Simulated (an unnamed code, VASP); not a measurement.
# TiTe2: VASP beside the unnamed code

Contents of INCAR:

```
PREC     = Accurate       # precision mode
ENCUT    = 520            # plane-wave cutoff, eV
EDIFF    = 1E-7           # SCF threshold, eV
ISMEAR   = -1             # smearing method
SIGMA    = 0.02           # smearing width, eV
LREAL    = F              # projectors in reciprocal space
LASPH    = T              # aspherical terms in the spheres
NELM     = 100            # most SCF steps
ALGO     = Normal         # electronic algorithm
ISIF     = 2              # what is computed and relaxed
LWAVE    = F              # write WAVECAR
LCHARG   = T              # write CHGCAR
LDIPOL   = T            
IDIPOL   = 3            
DIPOL    = 0.5 0.5 0.290
LELF     = T              # ELF
LVHAR    = T            
LVACPOTAV= T            
NBANDS   = 19             # bands
```

The input KPOINTS:

```
Automatic mesh
0
Gamma
  12 12 1
```

File POSCAR:

```
TiTe2
1.0
    3.7880850563      0.0000000000      0.0000000000
   -1.8940425281      3.2805778905      0.0000000000
    0.0000000000      0.0000000000     31.0348229728
Ti Te
1 2
Direct
    0.0000000000      0.0000000000      0.2899968209
    0.3333333333      0.6666666667      0.3450340296
    0.6666666667      0.3333333333      0.2349596123
```

Input for the unnamed code:

```yaml
crystal:
  lattice:
    - [3.7880850563, 0.0, 0.0]
    - [-1.8940425281, 3.2805778905, 0.0]
    - [0.0, 0.0, 31.0348229728]
  atoms:
    - { symbol: Ti, position: [0.0, 0.0, 0.2899968209] }
    - { symbol: Te, position: [0.3333333333, 0.6666666667, 0.3450340296] }
    - { symbol: Te, position: [0.6666666667, 0.3333333333, 0.2349596123] }
  periodic: [true, true, false]
kpoints:
  mp_grid: { grid: [12, 12, 1] }
  band_path:
    path: [[0.0, 0.0, 0.0], [0.5, 0.0, 0.0], [0.3333333333, 0.3333333333, 0.0]]
    npoints: 1
hamiltonian:
  xc: lda
scf:
  occupations: { method: fermi_dirac, width: 0.02 }
  n_extra_bands: 4
output:
  forces: true
  stress: true
  eigenvalues: true
```

Alike in both runs: task single point; functional LDA; k mesh 12 × 12 × 1; occupations fermi-dirac, width 0.02 eV; no spin polarisation.

```csv
,VASP,unnamed code
version,VASP 6.6.1,unnamed code
potentials or method,"VASP PAW LDA potentials, release 64 (Ti_sv, Te)","plane waves, PAW"
plane-wave cutoff (eV),520,420
valence electrons in the cell,24,44
```

```csv
,VASP,unnamed code,unnamed code less VASP
rms of the force components (eV/Å),0.169,0.183,+0.0140
```

LDA's correlation is that of Perdew and Zunger in VASP and of Perdew and Wang (1992) in the unnamed code. Atom by atom the forces differ by 0.014 eV/Å (rms over components). VASP's potentials hold 24 valence electrons a cell and the unnamed code's 44, so a difference there can come from the potentials and not from the codes.

Neither program's run includes spin-orbit coupling.

Time and hardware:

|  | VASP | unnamed code |
| --- | --- | --- |
| wall time | not given | 5.3 s |
| run on | 1 core | 2 threads |
| processor | Intel Xeon 6975P-C (Granite Rapids) | AMD EPYC 7R13 (Zen 3) |
| launch command | `mpirun -np 1 vasp_std > vasp.out` | `dft run input.yaml --threads 2 --pin off --max-ram 20275MiB --backend cpu --events-out ev --progress --plain --runs-dir out` |

Each run was timed once on a host shared with other jobs, which can slow it. A run may also have computed things that aren't shown. The unnamed code was a development build. These times show the scale of the cost.
